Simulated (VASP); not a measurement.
Here is a VASP 6.6.1 calculation.

The input INCAR:

```
PREC = Accurate
ENCUT = 400
EDIFF = 1E-6
ISMEAR = 0
SIGMA = 0.04
LREAL = False
LASPH = True
NELM = 120
ALGO = Normal
ISIF = 2
LWAVE = False
LCHARG = False
LDIPOL = True
IDIPOL = 3
DIPOL = 0.5 0.5 0.506
GGA = PE
IVDW = 12
NBANDS = 33
GGA_COMPAT = False
NELMDL = -8
```

KPOINTS

```
Automatic mesh
0
Gamma
  12 12 1
```

Contents of POSCAR:

```
SnPtSe4
1.0
    3.7069205818      0.0000000000      0.0000000000
   -1.8534602909      3.2102873936      0.0000000000
    0.0000000000      0.0000000000     24.0000000000
Se Sn Pt
4 1 1
Direct
    0.3333333333      0.6666666667      0.3174566321
    0.6666666667      0.3333333333      0.4541375611
    0.0000000000      0.0000000000      0.5709109993
    0.3333333333      0.6666666667      0.6810707294
    0.0000000000      0.0000000000      0.3855969429
    0.6666666667      0.3333333333      0.6258271353
```

Potentials or basis: VASP PAW PBE potentials, release 64 (Se, Sn_d, Pt).

Command:

```console
$ cat potpaw_PBE.64/Se/POTCAR potpaw_PBE.64/Sn_d/POTCAR potpaw_PBE.64/Pt/POTCAR > POTCAR
$ mpirun -np 1 vasp_std > vasp.out
```

(1) Predict the dispersion energy per atom.

(2) Estimate the largest force.

(3) Predict the band gap on the k mesh.

Results:

(1) -0.346 eV.

(2) 0.018 eV/Å.

(3) 0.38 eV (least direct gap 1.14 eV).

Caveat: spin-orbit coupling is left out, which moves the levels of the heavy elements.

Run time: the PBE+D3(BJ) single point behind this (6 atoms in its input) took 5.1 min on one MPI rank of Intel Xeon 8481C. The host was shared, so the time is rough.
